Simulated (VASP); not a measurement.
Write the native input for VASP 6.6.1 that does the following.

```
Task                   : single point
Functional             : PBE
Potentials or basis    : VASP PAW PBE potentials, release 64 (Sn_d, O, Mg)
Cutoff                 : 520 eV
k mesh                 : 1 × 1 × 1, shifted
Occupations            : fermi-dirac, width 0.01 eV
Spin                   : no spin polarisation
Dipole correction      : no
Further INCAR settings : ALGO = Normal; EDIFF = 1e-06; NBANDS = 112
```

The structure of MgSn7O15 (a cell with a defect) lies in POSCAR:

```
MgSn7O15
1.0
    4.8274600300      4.8274600300      0.0000000000
   -4.8274600300      4.8274600300      0.0000000000
    0.0000000000      0.0000000000      6.4759066800
Sn O Mg
7 15 1
Direct
    0.0207669641      0.5004476022      0.2356325984
    0.5010013474      0.0010092533      0.2505076827
   -0.0036654150      0.0009702407      0.0008071357
    0.5160908706      0.5010244608      0.0007246040
    0.0200569428      0.5008726561      0.7669410195
    0.5016439454      0.0008272820      0.7504258800
   -0.0001571937      0.0011173163      0.5005898342
   -0.0025847989      0.8024404307      0.2526975992
    0.5092740102      0.3078422448      0.2522136835
   -0.0088381157      0.1990084977      0.2531030911
    0.5038783613      0.6940405991      0.2525323545
    0.2985627509      0.0049830188     -0.0002658480
    0.8224973660      0.5045041436      0.0014554985
    0.2091866580      0.4960784920      0.0010239128
    0.6969976575     -0.0033389413      0.0007852477
   -0.0037251221      0.8023304037      0.7483349665
    0.5128837485      0.3084805153      0.7478245189
   -0.0094459777      0.1995105378      0.7485182230
    0.5042985546      0.6935048837      0.7485184218
    0.3021839124      0.0053088758      0.5008818159
    0.1610820492      0.4990599607      0.5016527455
    0.6978742531     -0.0038856909      0.5005157489
    0.4650607119      0.5005121593      0.5002153538
```

One way to write it, as run:

INCAR

```
SYSTEM = MgSn7O15
PREC     = Accurate       ! precision mode
ENCUT    = 520            ! plane-wave cutoff, eV
EDIFF    = 1E-6           ! SCF threshold, eV
ISMEAR   = -1             ! smearing method
SIGMA    = 0.01           ! smearing width, eV
LREAL    = .False.        ! projectors in reciprocal space
LASPH    = .True.         ! aspherical terms in the spheres
NELM     = 120            ! most SCF steps
ALGO     = Normal         ! electronic algorithm
ISIF     = 2              ! what is computed and relaxed
LWAVE    = .False.        ! write WAVECAR
LCHARG   = .False.        ! write CHGCAR
GGA      = PE             ! functional
NBANDS   = 112            ! bands
GGA_COMPAT= .False.
```

KPOINTS

```
Automatic mesh
0
Gamma
  1 1 1
  0.25 0.25 0.25
```

Potentials or basis: VASP PAW PBE potentials, release 64 (Sn_d, O, Mg).

Launch:

```sh
$ cat potpaw_PBE.64/Sn_d/POTCAR potpaw_PBE.64/O/POTCAR potpaw_PBE.64/Mg/POTCAR > POTCAR
$ mpirun -np 1 vasp_std > vasp.out
```

Results of the run:

```
Pressure               : 0.3 GPa
Largest force          : 0.101 eV/Å
Band gap on the k mesh : 1.81 eV
```

Caveat: spin-orbit coupling is left out, which moves the levels of the heavy elements.

Wall time 3.8 min on 1 thread of Intel Xeon 8259CL (shared host), peak memory 0.4 GiB.
